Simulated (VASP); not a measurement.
Input of a VASP 6.6.1 run:

The input INCAR:

```
SYSTEM = MoS2
ALGO     = Normal         ! electronic algorithm
DIPOL    = 0.5 0.5 0.641
EDIFF    = 1E-6           ! SCF threshold, eV
ENCUT    = 400            ! plane-wave cutoff, eV
GGA      = PS             ! functional
GGA_COMPAT= .False.      
IDIPOL   = 3            
ISIF     = 2              ! what is computed and relaxed
ISMEAR   = 0              ! smearing method
IVDW     = 12             ! dispersion correction
LASPH    = .True.         ! aspherical terms in the spheres
LCHARG   = .True.         ! write CHGCAR
LDIPOL   = .True.       
LELF     = .True.         ! ELF
LREAL    = .False.        ! projectors in reciprocal space
LVACPOTAV= .True.       
LVHAR    = .True.       
LWAVE    = .False.        ! write WAVECAR
NBANDS   = 20             ! bands
NELM     = 120            ! most SCF steps
NELMDL   = -8           
PREC     = Accurate       ! precision mode
SIGMA    = 0.04           ! smearing width, eV
```

Contents of KPOINTS:

```
k-points
0
Gamma
  12 12 1
  0 0 0
```

File POSCAR:

```
MoS2
1.0
    3.1190161369      0.0000000000      0.0000000000
   -1.5595080684      2.7011472094      0.0000000000
    0.0000000000      0.0000000000     25.0810450377
S Mo
2 1
Direct
    0.6666666667      0.3333333333      0.5784085994
    0.6666666667      0.3333333333      0.7038410563
    0.0000000000      1.0000000000      0.6414809033
```

Potentials or basis: VASP PAW PBE potentials, release 64 (S, Mo_sv).

The run is started by

```bash
$ cat potpaw_PBE.64/S/POTCAR potpaw_PBE.64/Mo_sv/POTCAR > POTCAR
$ mpirun -np 1 vasp_std > vasp.out
```

Q: Estimate the largest force.

A: 0.325 eV/Å.

Q: Estimate the band gap on the k mesh.

A: 1.89 eV, indirect (least direct gap 1.91 eV).

Forces in eV/Å, atoms in the order of the input:
```
S    0.000  0.000  0.325
S    0.000  0.000 -0.044
Mo   0.000  0.000 -0.280
```

Caveat: the PAW data sets were made with another functional, which shifts forces and pressure a little.

Cost: the PBEsol+D3(BJ) single point behind this (3 atoms in its input) took 49 s (wall time) on one MPI rank of AMD EPYC 9R45 (Zen 5). The host was shared with other jobs.
